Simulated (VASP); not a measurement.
SnSe2, a slab with vacuum:

```xyz
3
Lattice="3.8352 0.0000 0.0000 -1.9176 3.3214 0.0000 0.0000 0.0000 30.0650" Properties=species:S:1:pos:R:3 pbc="T T T"
Sn    0.0000    0.0000    9.0000
Se    0.0000    2.2142   10.5736
Se    1.9176    1.1071    7.4264
```

Base run:

| Property | Result |
| --- | --- |
| Program | VASP 6.6.1 |
| Functional | r2SCAN |
| Potentials or basis | VASP PAW PBE potentials, release 64 (Sn_d, Se) |
| Cutoff | 520 eV |
| k mesh | 6 × 6 × 1 |
| Occupations | gaussian, width 0.01 eV |
| Spin | no spin polarisation |

Its results: band gap on the k mesh 1.14 eV (least direct gap 1.46 eV); largest force 0.006 eV/Å.

Question: The run is repeated on the same cell with these changes: functional from r2SCAN to PBE. What comes out?

Answer: Band gap on the k mesh 0.85 eV (least direct gap 1.16 eV); largest force 0.313 eV/Å.

Caveats: spin-orbit coupling is left out, which moves the levels of the heavy elements; the PAW data sets were made with another functional, which shifts forces and pressure a little (at least some runs).

A k mesh can miss the band edges.

Wall-clock times with 3 atoms in the input: PBE single point, 2.2 min; r2SCAN single point, 7.7 min. They ran on one MPI rank of Intel Xeon Platinum 8259CL (Skylake/Cascade Lake). Launch command: `mpirun -np 1 vasp_std > vasp.out`. The times give a sense of scale, and aren't a controlled comparison. The hosts were shared with other jobs, which can slow a run.
